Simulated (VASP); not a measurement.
# WS2 in VASP: a series of runs

The runs below take WS2 through single point, with PBE, PBEsol, r2SCAN.

All numbers are computed with VASP 6.6.1; they aren't measurements. Logs are shortened: lines on timing, memory, paths and dates and some standing lists are left out, and cuts for length are marked.

**1. The cell of the first run**

The cell holds a slab with vacuum, 6 atoms: a = 3.183 Å, b = 3.183 Å, c = 23.669 Å, α = 90.00°, β = 90.00°, γ = 120.00°.

**2. Single point, PBE (atoms moved at random)**

INCAR

```
ALGO = Normal ; EDIFF = 1E-6
ENCUT = 520 ; GGA = PE
ISIF = 2 ; ISMEAR = -1
LASPH = T ; LCHARG = F
LREAL = F ; LWAVE = F
NBANDS = 35 ; NELM = 80
PREC = Accurate ; SIGMA = 0.05
```

KPOINTS

```
k-points
0
Gamma
  10 10 2
```

POSCAR

```
WS2
1.0
    3.1832085602      0.0000000000      0.0000000000
   -1.5916042801      2.7567394786      0.0000000000
    0.0000000000      0.0000000000     23.6687632500
W S
2 4
Direct
    0.6609440000      0.3467750000      0.3622450000
    0.3378460000      0.6755570000      0.6365950000
    0.6843700000      0.3307600000      0.7038540000
    0.3267920000      0.6665940000      0.4269580000
    0.6686720000      0.3323760000      0.5706840000
    0.3294180000      0.6625740000      0.2973560000
```

Potentials or basis: VASP PAW PBE potentials, release 64 (W_sv, S).

On the command line:

```
$ cat potpaw_PBE.64/W_sv/POTCAR potpaw_PBE.64/S/POTCAR > POTCAR
$ mpirun -np 1 vasp_std > vasp.out
```

OUTCAR:

```text
EDIFF = 1E-6
   ENCUT = 520
   GGA = PE
   ISIF = 2
   ISMEAR = -1
   LASPH = T
   LREAL = F
   NELM = 80
   PREC = Accurate

 ion  position               nearest neighbor table
   1  0.661  0.347  0.362-   6 2.35   4 2.37   4 2.39   6 2.40   4 2.42   6 2.43
   2  0.338  0.676  0.637-   5 2.39   3 2.40   3 2.41   5 2.42   5 2.43   3 2.48
   3  0.684  0.331  0.704-   2 2.40   2 2.41   2 2.48
   4  0.327  0.667  0.427-   1 2.37   1 2.39   1 2.42
   5  0.669  0.332  0.571-   2 2.39   2 2.42   2 2.43
   6  0.329  0.663  0.297-   1 2.35   1 2.40   1 2.43

  LATTYP: Found a hexagonal cell.
 ALAT       =     3.1832085602
 C/A-ratio  =     7.4355050266

  Lattice vectors:

 A1 = (   3.1832085602,   0.0000000000,   0.0000000000)
 A2 = (  -1.5916042801,   2.7567394786,   0.0000000000)
 A3 = (   0.0000000000,   0.0000000000,  23.6687632500)

Analysis of symmetry for initial positions (statically):
=====================================================================
 Subroutine PRICEL returns:
 Original cell was already a primitive cell.

 Routine SETGRP: Setting up the symmetry group for a
 hexagonal supercell.

 Subroutine GETGRP returns: Found  1 space group operations
 (whereof  1 operations were pure point group operations)
 out of a pool of 24 trial point group operations.

The static configuration has the point symmetry C_1 .

Analysis of symmetry for dynamics (positions and initial velocities):
=====================================================================
 Subroutine PRICEL returns:
 Original cell was already a primitive cell.

 Routine SETGRP: Setting up the symmetry group for a
 hexagonal supercell.

 Subroutine GETGRP returns: Found  1 space group operations
 (whereof  1 operations were pure point group operations)
 out of a pool of 24 trial point group operations.

The dynamic configuration has the point symmetry C_1 .

 Subroutine INISYM returns: Found  1 space group operations
 (whereof  1 operations are pure point group operations),
 and found     1 'primitive' translations

----------------------------------------------------------------------------------------

[... 96 lines left out ...]
   LSORBIT =      F    spin-orbit coupling
   LASPH  =      T    aspherical Exc in radial PAW
   ENCUT  =  520.0 eV  38.22 Ry    6.18 a.u.   5.92  5.92 44.01*2*pi/ulx,y,z
   NELM   =     80;   NELMIN=  2; NELMDL= -5     # of ELM steps
   EDIFF  = 0.1E-05   stopping-criterion for ELM
   LREAL  =      F    real-space projection
   EDIFFG = 0.1E-04   stopping-criterion for IOM
   NSW    =      0    number of steps for IOM
   IBRION =     -1    ionic relax: 0-MD 1-quasi-New 2-CG
   NFREE  =      0    steps in history (QN), initial steepest desc. (CG)
   ISIF   =      2    stress and relaxation
   ISYM   =      2    0-nonsym 1-usesym 2-fastsym
   POTIM  = 0.5000    time-step for ionic-motion
   TEBEG  =    0.0;   TEEND  =   0.0 temperature during run
   PSTRESS=    0.0 pullay stress
   NELECT =      52.0000    total number of electrons
   NUPDOWN=      -1.0000    fix difference up-down
   EMIN   =  10.00;   EMAX   =-10.00  energy-range for DOS
   EFERMI =   0.00;   METHOD = LEGACY
   ISMEAR =    -1;   SIGMA  =   0.05  broadening in eV -4-tet -1-fermi 0-gaus
   EFERMI_NEDOS =   21; number of points for ismear=-14 and -15
   IALGO  =     38    algorithm
   IMIX   =      4    mixing-type and parameters
     AMIX     =   0.40;   BMIX     =  1.00
     AMIX_MAG =   1.60;   BMIX_MAG =  1.00
  volume/ion in A,a.u.               =      34.62       233.60
  Fermi-wavevector in a.u.,A,eV,Ry     =   1.031804  1.949827 14.485024  1.064619
  Thomas-Fermi vector in A             =   2.165970
   LORBIT       =      0    0 simple, 1 ext, 2 COOP (PROOUT), +10 PAW based schemes
   GGA     = PE    functional components
   LHFCALC =     F    Hartree Fock is set to
   AEXX    =    0.0000 exact exchange contribution
   IVDW    =     0    specifies the selected vdW correction
   LEPSILON=     F    determine dielectric tensor
   LRPA    =     F    only Hartree local field effects (RPA)
 non-spin polarized calculation
  energy-cutoff  :      520.00
  volume of cell :      207.70
 maximum number of plane-waves:      5628
   NGX = 11   NGY = 11   NGZ = 89

 number of electron      52.0000002 magnetization

 Free energy of the ion-electron system (eV)
  ---------------------------------------------------
  ext. energy  EPLUGINS =         0.00000000
  ---------------------------------------------------
  free energy    TOTEN  =       -47.24908592 eV

  energy without entropy =      -47.24908591  energy(sigma->0) =      -47.24908592

 E-fermi :   1.7986     XC(G=0):  -6.1277

 val. band max:        1.0687051974   @ k =   0.0000   0.0000   0.0000
 cond. band min:       2.6127497160   @ k =   0.4000   0.3000   0.5000
 fundamental gap:      1.5440445186
 Fermi energy:         1.7986228489

 k-point     1 :       0.0000    0.0000    0.0000
  band No.  band energies     occupation
      1     -73.2908      2.00000
      2     -73.2773      2.00000
      3     -37.5288      2.00000
      4     -37.5229      2.00000
      5     -37.3939      2.00000
      6     -37.3836      2.00000
[... 901 lines left out ...]
     34       5.2398      0.00000
     35       7.2585      0.00000

 [... further k-points ...]

------------------------ aborting loop because EDIFF is reached ----------------------------------------

  FORCE on cell =-STRESS in cart. coord.  units (eV):
  Direction    XX          YY          ZZ          XY          YZ          ZX
  --------------------------------------------------------------------------------------
  -------------------------------------------------------------------------------------
  Total        1.3937481      1.0497497      2.6525246     -0.0132199     -0.1704142     -0.4710267
  in kB       10.7512381      8.0976681     20.4613183     -0.1019771     -1.3145588     -3.6334543
  external PRESSURE =      13.1034081 kB  Pullay stress =       0.0000000 kB

 VOLUME and BASIS-vectors are now :
 -----------------------------------------------------------------------------
  energy-cutoff  :      520.00
  volume of cell :      207.70
      direct lattice vectors                 reciprocal lattice vectors
     3.183208560  0.000000000  0.000000000     0.314148439  0.181373686  0.000000000
    -1.591604280  2.756739479  0.000000000     0.000000000  0.362747372  0.000000000
     0.000000000  0.000000000 23.668763250     0.000000000  0.000000000  0.042249778

 POSITION                                       TOTAL-FORCE (eV/Angst)
 -----------------------------------------------------------------------------------
      1.55199      0.95597      8.57389         0.610747     -0.964324     -0.063852
      0.00021      1.86233     15.06742         0.669322     -0.591306      0.479269
      1.65205      0.91182     16.65935        -0.563107      0.294310     -0.257781
     -0.02071      1.83763     10.10557        -0.217968      0.425005      0.819521
      1.59951      0.91627     13.50738        -0.107741      0.297380     -0.166031
     -0.00595      1.82654      7.03805        -0.391253      0.538936     -0.811126
 -----------------------------------------------------------------------------------
    total drift:                                0.000037     -0.000001      0.000127

  FREE ENERGIE OF THE ION-ELECTRON SYSTEM (eV)
  ---------------------------------------------------
  free  energy   TOTEN  =       -47.2490859249 eV

  energy  without entropy=      -47.2490859072  energy(sigma->0) =      -47.24908592
```

stdout:

```text
POSCAR found type information on POSCAR W S
 POSCAR found :  2 types and       6 ions
 scaLAPACK will be used
 LDA part: xc-table for (Slater+PW92), standard interpolation
 POSCAR, INCAR and KPOINTS ok, starting setup
 FFT: planning ... GRIDC
 FFT: planning ... GRID_SOFT
 FFT: planning ... GRID
 WAVECAR not read
 entering main loop
```

Wall time 8.4 min (1 thread of Intel Xeon 6975P-C (Granite Rapids), shared host); peak memory 0.73 GiB.

What came out:

```
Free energy            : -47.2491 eV
Largest force          : 1.143 eV/Å
Band gap on the k mesh : 1.54 eV (least direct gap 2.00 eV)
```

Forces in eV/Å, atoms in the order of the input:
```
W    0.611 -0.964 -0.064
W    0.669 -0.591  0.479
S   -0.563  0.294 -0.258
S   -0.218  0.425  0.820
S   -0.108  0.297 -0.166
S   -0.391  0.539 -0.811
```

Caveat: the cell differs from its parent crystal (atoms moved at random); there is no dipole correction, which matters where the two faces differ; spin-orbit coupling is left out, which moves the levels of the heavy elements.

**3. Single point, PBEsol**

This run uses another cell than the first one.

INCAR

```
PREC = Accurate ; ENCUT = 520
EDIFF = 1E-6 ; ISMEAR = -1
SIGMA = 0.05 ; LREAL = F
LASPH = T ; NELM = 80
ALGO = Normal ; ISIF = 2
LWAVE = F ; LCHARG = F
GGA = PS ; NBANDS = 35
```

KPOINTS

```
Automatic mesh
0
Gamma
  10 10 2
```

POSCAR

```
WS2
1.0
    3.1459064925      0.0000000000      0.0000000000
   -1.5729532463      2.7244349404      0.0000000000
    0.0000000000      0.0000000000     23.5674145284
W S
2 4
Direct
    0.6666666667      0.3333333333      0.3654257949
    0.3333333333      0.6666666667      0.6345742051
    0.6666666667      0.3333333333      0.7010502134
    0.3333333333      0.6666666667      0.4319511476
    0.6666666667      0.3333333333      0.5680488524
    0.3333333333      0.6666666667      0.2989497866
```

Potentials or basis: VASP PAW PBE potentials, release 64 (W_sv, S).

On the command line:

```
$ cat potpaw_PBE.64/W_sv/POTCAR potpaw_PBE.64/S/POTCAR > POTCAR
$ mpirun -np 1 vasp_std > vasp.out
```

OUTCAR:

```text
PREC = Accurate
   ENCUT = 520
   EDIFF = 1E-6
   ISMEAR = -1
   LREAL = F
   LASPH = T
   NELM = 80
   ISIF = 2
   GGA = PS

 ion  position               nearest neighbor table
   1  0.667  0.333  0.365-   6 2.40   6 2.40   6 2.40   4 2.40   4 2.40   4 2.40
   2  0.333  0.667  0.635-   3 2.40   3 2.40   3 2.40   5 2.40   5 2.40   5 2.40
   3  0.667  0.333  0.701-   2 2.40   2 2.40   2 2.40
   4  0.333  0.667  0.432-   1 2.40   1 2.40   1 2.40
   5  0.667  0.333  0.568-   2 2.40   2 2.40   2 2.40
   6  0.333  0.667  0.299-   1 2.40   1 2.40   1 2.40

  LATTYP: Found a hexagonal cell.
 ALAT       =     3.1459064925
 C/A-ratio  =     7.4914542389

  Lattice vectors:

 A1 = (   3.1459064925,   0.0000000000,   0.0000000000)
 A2 = (  -1.5729532463,   2.7244349404,   0.0000000000)
 A3 = (   0.0000000000,   0.0000000000,  23.5674145284)

Analysis of symmetry for initial positions (statically):
=====================================================================
 Subroutine PRICEL returns:
 Original cell was already a primitive cell.

 Routine SETGRP: Setting up the symmetry group for a
 hexagonal supercell.

 Subroutine GETGRP returns: Found 12 space group operations
 (whereof 12 operations were pure point group operations)
 out of a pool of 24 trial point group operations.

The static configuration has the point symmetry D_3d.

Analysis of symmetry for dynamics (positions and initial velocities):
=====================================================================
 Subroutine PRICEL returns:
 Original cell was already a primitive cell.

 Routine SETGRP: Setting up the symmetry group for a
 hexagonal supercell.

 Subroutine GETGRP returns: Found 12 space group operations
 (whereof 12 operations were pure point group operations)
 out of a pool of 24 trial point group operations.

The dynamic configuration has the point symmetry D_3d.

 Subroutine INISYM returns: Found 12 space group operations
 (whereof 12 operations are pure point group operations),
 and found     1 'primitive' translations

----------------------------------------------------------------------------------------

                                     Primitive cell

  volume of cell :     201.9920

  direct lattice vectors                    reciprocal lattice vectors
     3.145906492  0.000000000  0.000000000     0.317873402  0.183524294  0.000000000
    -1.572953246  2.724434940  0.000000000     0.000000000  0.367048589  0.000000000
     0.000000000  0.000000000 23.567414528     0.000000000  0.000000000  0.042431468

  length of vectors
     3.145906492  3.145906492 23.567414528     0.367048589  0.367048589  0.042431468

  position of ions in fractional coordinates (direct lattice)
     0.666666667  0.333333333  0.365425795
     0.333333333  0.666666667  0.634574205
     0.666666667  0.333333333  0.701050213
     0.333333333  0.666666667  0.431951148
     0.666666667  0.333333333  0.568048852
     0.333333333  0.666666667  0.298949787

  ion indices of the primitive-cell ions
   primitive index   ion index
                 1           1
                 2           2
[... 28 lines left out ...]

 Found     28 irreducible k-points:

 Following reciprocal coordinates:
            Coordinates               Weight
  0.000000  0.000000  0.000000      1.000000
  0.100000  0.000000  0.000000      6.000000
  0.200000  0.000000  0.000000      6.000000
  0.300000  0.000000  0.000000      6.000000
  0.400000 -0.000000  0.000000      6.000000
  0.500000  0.000000  0.000000      3.000000
[... 16 lines left out ...]
  0.300000  0.100000  0.500000     12.000000
  0.400000  0.100000  0.500000     12.000000
 [... further k-points ...]
   k-points           NKPTS =     28   k-points in BZ     NKDIM =     28   number of bands    NBANDS=     35
   number of dos      NEDOS =    301   number of ions     NIONS =      6
   total plane-waves  NPLWV = 103680
   dimension x,y,z NGX =    24 NGY =   24 NGZ =  180
   dimension x,y,z NGXF=    48 NGYF=   48 NGZF=  360
   ions per type =               2   4
   NGX,Y,Z   is equivalent  to a cutoff of  12.68, 12.68, 12.70 a.u.
   NGXF,Y,Z  is equivalent  to a cutoff of  25.37, 25.37, 25.39 a.u.
 SYSTEM =  unknown system
   PREC   = accura    normal or accurate (medium, high low for compatibility)
   ISTART =      0    job   : 0-new  1-cont  2-samecut
   ICHARG =      2    charge: 1-file 2-atom 10-const
   ISPIN  =      1    spin polarized calculation?
   LNONCOLLINEAR =      F non collinear calculations
   LSORBIT =      F    spin-orbit coupling
   LASPH  =      T    aspherical Exc in radial PAW
   ENCUT  =  520.0 eV  38.22 Ry    6.18 a.u.   5.85  5.85 43.82*2*pi/ulx,y,z
   NELM   =     80;   NELMIN=  2; NELMDL= -5     # of ELM steps
   EDIFF  = 0.1E-05   stopping-criterion for ELM
   LREAL  =      F    real-space projection
   EDIFFG = 0.1E-04   stopping-criterion for IOM
   NSW    =      0    number of steps for IOM
   IBRION =     -1    ionic relax: 0-MD 1-quasi-New 2-CG
   NFREE  =      0    steps in history (QN), initial steepest desc. (CG)
   ISIF   =      2    stress and relaxation
   ISYM   =      2    0-nonsym 1-usesym 2-fastsym
   POTIM  = 0.5000    time-step for ionic-motion
   TEBEG  =    0.0;   TEEND  =   0.0 temperature during run
   PSTRESS=    0.0 pullay stress
   NELECT =      52.0000    total number of electrons
   NUPDOWN=      -1.0000    fix difference up-down
   EMIN   =  10.00;   EMAX   =-10.00  energy-range for DOS
   EFERMI =   0.00;   METHOD = LEGACY
   ISMEAR =    -1;   SIGMA  =   0.05  broadening in eV -4-tet -1-fermi 0-gaus
   EFERMI_NEDOS =   21; number of points for ismear=-14 and -15
   IALGO  =     38    algorithm
   IMIX   =      4    mixing-type and parameters
     AMIX     =   0.40;   BMIX     =  1.00
     AMIX_MAG =   1.60;   BMIX_MAG =  1.00
  volume/ion in A,a.u.               =      33.67       227.18
  Fermi-wavevector in a.u.,A,eV,Ry     =   1.041433  1.968022 14.756635  1.084582
  Thomas-Fermi vector in A             =   2.176053
   LORBIT       =      0    0 simple, 1 ext, 2 COOP (PROOUT), +10 PAW based schemes
   GGA     = PS    functional components
   LHFCALC =     F    Hartree Fock is set to
   AEXX    =    0.0000 exact exchange contribution
   IVDW    =     0    specifies the selected vdW correction
   LEPSILON=     F    determine dielectric tensor
   LRPA    =     F    only Hartree local field effects (RPA)
 non-spin polarized calculation
  energy-cutoff  :      520.00
  volume of cell :      201.99
 maximum number of plane-waves:      5484
 NGX is ok and might be reduce to    24

 number of electron      51.9999987 magnetization

 Free energy of the ion-electron system (eV)
  ---------------------------------------------------
  ext. energy  EPLUGINS =         0.00000000
  ---------------------------------------------------
  free energy    TOTEN  =       -50.52468148 eV

  energy without entropy =      -50.52468147  energy(sigma->0) =      -50.52468148

 E-fermi :   1.8799     XC(G=0):  -6.2604

 val. band max:        1.1291298512   @ k =   0.0000   0.0000   0.5000
 cond. band min:       2.7545830111   @ k =   0.2000   0.2000   0.0000
 fundamental gap:      1.6254531599
 Fermi energy:         1.8798757598

 k-point     1 :       0.0000    0.0000    0.0000
  band No.  band energies     occupation
      1     -73.0574      2.00000
      2     -73.0574      2.00000
      3     -37.3355      2.00000
      4     -37.3355      2.00000
      5     -37.1413      2.00000
      6     -37.1413      2.00000
[... 901 lines left out ...]
     34       5.5993      0.00000
     35       6.3958      0.00000

 [... further k-points ...]

------------------------ aborting loop because EDIFF is reached ----------------------------------------

  FORCE on cell =-STRESS in cart. coord.  units (eV):
  Direction    XX          YY          ZZ          XY          YZ          ZX
  --------------------------------------------------------------------------------------
  -------------------------------------------------------------------------------------
  Total        0.0773183      0.0773183      0.0831387     -0.0000000     -0.0000000      0.0000000
  in kB        0.6132797      0.6132797      0.6594463     -0.0000000     -0.0000000      0.0000000
  external PRESSURE =       0.6286686 kB  Pullay stress =       0.0000000 kB

 VOLUME and BASIS-vectors are now :
 -----------------------------------------------------------------------------
  energy-cutoff  :      520.00
  volume of cell :      201.99
      direct lattice vectors                 reciprocal lattice vectors
     3.145906492  0.000000000  0.000000000     0.317873402  0.183524294  0.000000000
    -1.572953246  2.724434940  0.000000000     0.000000000  0.367048589  0.000000000
     0.000000000  0.000000000 23.567414528     0.000000000  0.000000000  0.042431468

 POSITION                                       TOTAL-FORCE (eV/Angst)
 -----------------------------------------------------------------------------------
      1.57295      0.90814      8.61214        -0.000000      0.000000     -0.001253
     -0.00000      1.81629     14.95527         0.000000     -0.000000      0.001253
      1.57295      0.90814     16.52194         0.000000      0.000000      0.020789
     -0.00000      1.81629     10.17997         0.000000      0.000000      0.020393
      1.57295      0.90814     13.38744        -0.000000     -0.000000     -0.020393
     -0.00000      1.81629      7.04547        -0.000000      0.000000     -0.020789
 -----------------------------------------------------------------------------------
    total drift:                               -0.000000      0.000000      0.000000

  FREE ENERGIE OF THE ION-ELECTRON SYSTEM (eV)
  ---------------------------------------------------
  free  energy   TOTEN  =       -50.5246814830 eV

  energy  without entropy=      -50.5246814708  energy(sigma->0) =      -50.52468148
```

Wall time 4.6 min (1 thread of Intel Xeon Platinum 8559C (Emerald Rapids), shared host); peak memory 0.39 GiB.

What came out:

- Free energy: -50.5247 eV
- Largest force: 0.021 eV/Å
- Band gap on the k mesh: 1.63 eV (least direct gap 2.25 eV)

Forces on the atoms (eV/Å):
```
W    0.000  0.000 -0.001
W    0.000  0.000  0.001
S    0.000  0.000  0.021
S    0.000  0.000  0.020
S    0.000  0.000 -0.020
S    0.000  0.000 -0.021
```

Caveat: there is no dipole correction, which matters where the two faces differ; the PAW data sets were made with another functional, which shifts forces and pressure a little; spin-orbit coupling is left out, which moves the levels of the heavy elements.

(Part 1 of 2 ends here.)
